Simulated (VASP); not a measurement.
# TiB2 (AlB2 type) (P6/mmm) in VASP: notebook, part 2 of 2

VASP 6.6.1. Earlier steps stand in the parts before.

**3. Single point, LDA (volume scaled by 0.62)**

File INCAR:

```
ALGO     = Normal         # electronic algorithm
EDIFF    = 1E-6           # SCF threshold, eV
ENCUT    = 520            # plane-wave cutoff, eV
GGA      = CA             # functional
ISIF     = 2              # what is computed and relaxed
ISMEAR   = -1             # smearing method
LASPH    = True           # aspherical terms in the spheres
LCHARG   = False          # write CHGCAR
LREAL    = False          # projectors in reciprocal space
LWAVE    = False          # write WAVECAR
NBANDS   = 16             # bands
NELM     = 100            # most SCF steps
PREC     = Accurate       # precision mode
SIGMA    = 0.1            # smearing width, eV
```

File KPOINTS:

```
k-points
0
Gamma
  11 11 9
```

File POSCAR:

```
TiB2
1.0
    2.5929954203      0.0000000000      0.0000000000
   -1.2964977101      2.2455999059      0.0000000000
    0.0000000000      0.0000000000      2.6117705725
Ti B
1 2
Direct
    0.0000000000      0.0000000000      0.0000000000
    0.3333333333      0.6666666667      0.5000000000
    0.6666666667      0.3333333333      0.5000000000
```

Potentials or basis: VASP PAW LDA potentials, release 64 (Ti_sv, B).

Started as:

```console
$ cat potpaw_LDA.64/Ti_sv/POTCAR potpaw_LDA.64/B/POTCAR > POTCAR
$ mpirun -np 1 vasp_std > vasp.out
```

OUTCAR:

```text
EDIFF = 1E-6
   ENCUT = 520
   GGA = CA
   ISIF = 2
   ISMEAR = -1
   LASPH = True
   LREAL = False
   NELM = 100
   PREC = Accurate

 ion  position               nearest neighbor table
   1  0.000  0.000  0.000-   2 1.99   3 1.99   2 1.99   3 1.99   2 1.99   2 1.99   3 1.99   3 1.99
                             3 1.99   3 1.99   2 1.99   2 1.99
   2  0.333  0.667  0.500-   3 1.50   3 1.50   3 1.50   1 1.99   1 1.99   1 1.99   1 1.99   1 1.99
                             1 1.99
   3  0.667  0.333  0.500-   2 1.50   2 1.50   2 1.50   1 1.99   1 1.99   1 1.99   1 1.99   1 1.99
                             1 1.99

  LATTYP: Found a hexagonal cell.
 ALAT       =     2.5929954203
 C/A-ratio  =     1.0072407194

  Lattice vectors:

 A1 = (   2.5929954203,   0.0000000000,   0.0000000000)
 A2 = (  -1.2964977101,   2.2455999059,   0.0000000000)
 A3 = (   0.0000000000,   0.0000000000,   2.6117705725)

Analysis of symmetry for initial positions (statically):
=====================================================================
 Subroutine PRICEL returns:
 Original cell was already a primitive cell.

 Routine SETGRP: Setting up the symmetry group for a
 hexagonal supercell.

 Subroutine GETGRP returns: Found 24 space group operations
 (whereof 24 operations were pure point group operations)
 out of a pool of 24 trial point group operations.

The static configuration has the point symmetry D_6h.

Analysis of symmetry for dynamics (positions and initial velocities):
=====================================================================
 Subroutine PRICEL returns:
 Original cell was already a primitive cell.

 Routine SETGRP: Setting up the symmetry group for a
 hexagonal supercell.

 Subroutine GETGRP returns: Found 24 space group operations
 (whereof 24 operations were pure point group operations)
 out of a pool of 24 trial point group operations.

The dynamic configuration has the point symmetry D_6h.
[... 119 lines left out ...]
   IMIX   =      4    mixing-type and parameters
     AMIX     =   0.40;   BMIX     =  1.00
     AMIX_MAG =   1.60;   BMIX_MAG =  1.00
  volume/ion in A,a.u.               =       5.07        34.21
  Fermi-wavevector in a.u.,A,eV,Ry     =   1.731713  3.272463 40.801564  2.998830
  Thomas-Fermi vector in A             =   2.806027
   LORBIT       =      0    0 simple, 1 ext, 2 COOP (PROOUT), +10 PAW based schemes
   GGA     = CA    functional components
   LHFCALC =     F    Hartree Fock is set to
   AEXX    =    0.0000 exact exchange contribution
   IVDW    =     0    specifies the selected vdW correction
   LEPSILON=     F    determine dielectric tensor
   LRPA    =     F    only Hartree local field effects (RPA)
 non-spin polarized calculation
  energy-cutoff  :      520.00
  volume of cell :       15.21
 maximum number of plane-waves:       424
 NGX is ok and might be reduce to    20
   NGX =  9   NGY =  9   NGZ =  9

 number of electron      17.9999999 magnetization

 Free energy of the ion-electron system (eV)
  ---------------------------------------------------
  ext. energy  EPLUGINS =         0.00000000
  ---------------------------------------------------
  free energy    TOTEN  =       -20.35017273 eV

  energy without entropy =      -20.34229775  energy(sigma->0) =      -20.34623524

 E-fermi :  16.6029     XC(G=0): -15.6743

 val. band max:       16.5723590867   @ k =   0.0000   0.0000   0.3333
 cond. band min:      16.6749111322   @ k =   0.3636   0.1818   0.0000
 fundamental gap:      0.1025520455
 Fermi energy:        16.6029010316

 k-point     1 :       0.0000    0.0000    0.0000
  band No.  band energies     occupation
      1     -38.4199      2.00000
      2     -14.9917      2.00000
      3     -14.2260      2.00000
      4     -14.2260      2.00000
      5       1.4203      2.00000
      6      12.1822      2.00000
[... 433 lines left out ...]
      3     -14.9979      2.00000
      4     -14.4759      2.00000
      5       3.2551      2.00000
      6      10.2572      2.00000
[... 8 lines left out ...]
     15      30.3098      0.00000
     16      31.1761      0.00000

 [... further k-points ...]

------------------------ aborting loop because EDIFF is reached ----------------------------------------

  FORCE on cell =-STRESS in cart. coord.  units (eV):
  Direction    XX          YY          ZZ          XY          YZ          ZX
  --------------------------------------------------------------------------------------
  -------------------------------------------------------------------------------------
  Total       31.3745602     31.3745602     31.2790082      0.0000000      0.0000000      0.0000000
  in kB     3305.3623320   3305.3623320   3295.2957672      0.0000001      0.0000000      0.0000000
  external PRESSURE =    3302.0068104 kB  Pullay stress =       0.0000000 kB

 VOLUME and BASIS-vectors are now :
 -----------------------------------------------------------------------------
  energy-cutoff  :      520.00
  volume of cell :       15.21
      direct lattice vectors                 reciprocal lattice vectors
     2.592995420  0.000000000  0.000000000     0.385654364  0.222657651  0.000000000
    -1.296497710  2.245599906  0.000000000     0.000000000  0.445315302  0.000000000
     0.000000000  0.000000000  2.611770573     0.000000000  0.000000000  0.382882023

 POSITION                                       TOTAL-FORCE (eV/Angst)
 -----------------------------------------------------------------------------------
      0.00000      0.00000      0.00000        -0.000000      0.000000      0.000000
     -0.00000      1.49707      1.30589        -0.000000      0.000000      0.000000
      1.29650      0.74853      1.30589         0.000000     -0.000000      0.000000
 -----------------------------------------------------------------------------------
    total drift:                               -0.000000      0.000000      0.000000

  FREE ENERGIE OF THE ION-ELECTRON SYSTEM (eV)
  ---------------------------------------------------
  free  energy   TOTEN  =       -20.3501727350 eV

  energy  without entropy=      -20.3422977542  energy(sigma->0) =      -20.34623524
```

stdout:

```text
POSCAR found type information on POSCAR TiB
 POSCAR found :  2 types and       3 ions
 scaLAPACK will be used
 LDA part: xc-table for (Slater(with rela. corr.)+CA(PZ))
 , standard interpolation
 POSCAR, INCAR and KPOINTS ok, starting setup
 FFT: planning ... GRIDC
 FFT: planning ... GRID_SOFT
 FFT: planning ... GRID
 WAVECAR not read
 entering main loop
```

Run time: 13 s. Hardware: 1 thread of Intel Xeon Platinum 8488C (Sapphire Rapids), shared host; peak memory 0.13 GiB.

Results:

```
Free energy            : -20.3502 eV
Pressure               : 330.2 GPa
Band gap on the k mesh : zero (band 9 reaches 17.86 eV, above the bottom of band 10 at 15.89 eV)
```

Stress tensor (GPa, compression positive):
```
330.54   0.00   0.00
  0.00 330.54   0.00
  0.00   0.00 329.53
```

Levels at points of the mesh, in eV from the Fermi level:
```
           k point  band 7  band 8  band 9  band 10  band 11  band 12
(0.00, 0.00, 0.00)   -4.42   -3.60   -0.74     4.01     4.01     7.50
```

**4. Single point, LDA (volume scaled by 0.62)**

File INCAR:

```
PREC = Accurate ; ENCUT = 520
EDIFF = 1E-6 ; ISMEAR = -1
SIGMA = 0.1 ; LREAL = F
LASPH = T ; NELM = 60
ALGO = Normal ; ISIF = 2
LWAVE = F ; LCHARG = F
NBANDS = 16
```

File KPOINTS:

```
Automatic mesh
0
Gamma
  11 11 9
```

POSCAR is that of step 3.

Started as:

```console
$ cat potpaw_LDA.64/Ti_sv/POTCAR potpaw_LDA.64/B/POTCAR > POTCAR
$ mpirun -np 1 vasp_std > vasp.out
```

It took 13 s on 1 thread of Intel Xeon Platinum 8488C (Sapphire Rapids), shared host; peak memory 0.13 GiB.

It converged, with:

| Property | Result |
| --- | --- |
| Free energy | -20.3502 eV |
| Pressure | 330.2 GPa |
| Band gap on the k mesh | zero (band 9 reaches 17.86 eV, above the bottom of band 10 at 15.89 eV) |

Stress tensor (GPa, compression positive):
```
330.54   0.00   0.00
  0.00 330.54   0.00
  0.00   0.00 329.53
```

Levels at points of the mesh, in eV from the Fermi level:
| k point | band 5 | band 6 | band 7 | band 8 | band 9 | band 10 | band 11 | band 12 | band 13 | band 14 |
| --- | --- | --- | --- | --- | --- | --- | --- | --- | --- | --- |
| (0.00, 0.00, 0.00) | -15.18 | -4.42 | -4.42 | -3.60 | -0.74 | 4.01 | 4.01 | 7.50 | 7.50 | 8.57 |

**5. Single point, LDA (volume scaled by 0.62)**

File INCAR:

```
SYSTEM = TiB2
PREC = Accurate ; ENCUT = 520
EDIFF = 1E-6 ; ISMEAR = -1
SIGMA = 0.1 ; LREAL = .False.
LASPH = .True. ; NELM = 60
ALGO = Normal ; ISIF = 2
LWAVE = .False. ; LCHARG = .False.
NBANDS = 16
```

File KPOINTS:

```
Automatic mesh
0
Gamma
  11 11 9
  0 0 0
```

POSCAR is that of step 4.

Started as:

```console
$ cat potpaw_LDA.64/Ti_sv/POTCAR potpaw_LDA.64/B/POTCAR > POTCAR
$ mpirun -np 1 vasp_std > vasp.out
```

Wall time 18 s (1 thread of Intel Xeon Platinum 8488C (Sapphire Rapids), shared host); peak memory 0.13 GiB.

The run converged. Its results:

- Free energy: -20.3502 eV
- Pressure: 330.2 GPa
- Band gap on the k mesh: zero (band 9 reaches 17.86 eV, above the bottom of band 10 at 15.89 eV)

Stress tensor (GPa, compression positive):
```
330.54   0.00   0.00
  0.00 330.54   0.00
  0.00   0.00 329.53
```

Levels at points of the mesh, in eV from the Fermi level:
| k point | band 5 | band 6 | band 7 | band 8 | band 9 | band 10 | band 11 | band 12 | band 13 | band 14 |
| --- | --- | --- | --- | --- | --- | --- | --- | --- | --- | --- |
| (0.00, 0.00, 0.00) | -15.18 | -4.42 | -4.42 | -3.60 | -0.74 | 4.01 | 4.01 | 7.50 | 7.50 | 8.57 |
